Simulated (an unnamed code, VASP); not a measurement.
# Two plane-wave programs on AgBr

File POSCAR:

```
AgBr
1.0
    0.0000000000      2.8927333520      2.8927333520
    2.8927333520      0.0000000000      2.8927333520
    2.8927333520      2.8927333520      0.0000000000
Ag Br
1 1
Direct
    0.0000000000      0.0000000000      0.0000000000
    0.5000000000      0.5000000000      0.5000000000
```

INCAR.step1

```
SYSTEM = AgBr
PREC = Accurate
ENCUT = 400
EDIFF = 1E-5
ISMEAR = 0
SIGMA = 0.01
LREAL = .FALSE.
LASPH = .TRUE.
NELM = 120
ALGO = Normal
ISIF = 2
LWAVE = .TRUE.
GGA = PE
NBANDS = 16
GGA_COMPAT = .FALSE.
```

File INCAR.step2:

```
SYSTEM = AgBr
PREC = Accurate
ENCUT = 400
EDIFF = 1E-6
ISMEAR = 0
SIGMA = 0.01
LREAL = .FALSE.
LASPH = .TRUE.
NELM = 120
ALGO = Normal
ISIF = 2
LWAVE = .FALSE.
LCHARG = .TRUE.
GGA = PE
LHFCALC = .TRUE.
HFSCREEN = 0.2079
PRECFOCK = Normal
LELF = .TRUE.
LVHAR = .TRUE.
ISTART = 1
NBANDS = 16
GGA_COMPAT = .FALSE.
```

KPOINTS

```
regular mesh
0
G
  6 6 6
  0 0 0
```

Input for the unnamed code:

```yaml
crystal:
  lattice:
    - [0.0, 2.892733352, 2.892733352]
    - [2.892733352, 0.0, 2.892733352]
    - [2.892733352, 2.892733352, 0.0]
  atoms:
    - { symbol: Ag, position: [0.0, 0.0, 0.0] }
    - { symbol: Br, position: [0.5, 0.5, 0.5] }
kpoints:
  mp_grid: { grid: [6, 6, 6] }
  band_path:
    path:
      - [0.0, 0.0, 0.0]
      - [0.5, 0.0, 0.5]
      - [0.625, 0.25, 0.625]
      - [0.375, 0.375, 0.75]
      - [0.5, 0.5, 0.5]
      - [0.5, 0.25, 0.75]
    npoints: 1
hamiltonian:
  xc: hse06
scf:
  occupations: { method: fixed }
  n_extra_bands: 4
output:
  forces: true
  stress: true
  eigenvalues: true
```

Alike in both runs: task single point; functional HSE06; k mesh 6 × 6 × 6; no spin polarisation.

```csv
,VASP,unnamed code
version,VASP 6.6.1,unnamed code
potentials or method,"VASP PAW PBE potentials, release 64 (Ag, Br)","plane waves, PAW"
plane-wave cutoff (eV),400,420
occupations,"gaussian, width 0.01 eV",fixed
valence electrons in the cell,18,26
```

|  | VASP | unnamed code | unnamed code less VASP |
| --- | --- | --- | --- |
| gap on the k mesh at the Fermi level (eV) | 2.01 | 2.03 | +0.024 |
| pressure (GPa) | 0.6 | 0.9 | +0.32 |

VASP's potentials hold 18 valence electrons a cell and the unnamed code's 26, so a difference there can come from the potentials and not from the codes. The unnamed code's warnings: stress exchange threshold loose, stress scf threshold loose.
